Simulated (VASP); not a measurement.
Cd4Se: single point with PBE

Crystal: Cd4Se.

```
Cd Se
1.0
     5.38277    0.00000    0.00000
     0.00000    5.38277    0.00000
     0.00000    0.00000    5.38277
Cd Se
4 1
Direct
  0.00000 0.50000 0.50000
  0.50000 0.00000 0.50000
  0.50000 0.50000 0.00000
  0.00000 0.00000 0.00000
  0.50000 0.50000 0.50000
```

| Property | Result |
| --- | --- |
| Program | VASP 6.6.1 |
| Task | single point |
| Functional | PBE |
| Potentials or basis | VASP PAW PBE potentials, release 64 (Cd, Se) |
| Cutoff | 500 eV |
| k mesh | 3 × 3 × 3 |
| Occupations | gaussian, width 0.2 eV |
| Spin | no spin polarisation |

```json
{
 "Pressure": "0.4 GPa",
 "Band gap on the k mesh": "zero (bands 27 and 28 overlap by 0.19 eV)"
}
```

Levels at points of the mesh, in eV from the Fermi level:
```
           k point  band 25  band 26  band 27  band 28  band 29  band 30
(0.00, 0.00, 0.00)    -4.63    -1.52    -1.52     0.55     1.44     1.44
```

It took 22 s on 1 thread of Intel(R) Xeon(R) Processor (Emerald Rapids), on a shared host, peak memory 0.23 GiB.

Caveat: the k points lie up to 0.39 Å⁻¹ apart; semilocal functionals underestimate gaps, and a narrow one can read as zero.
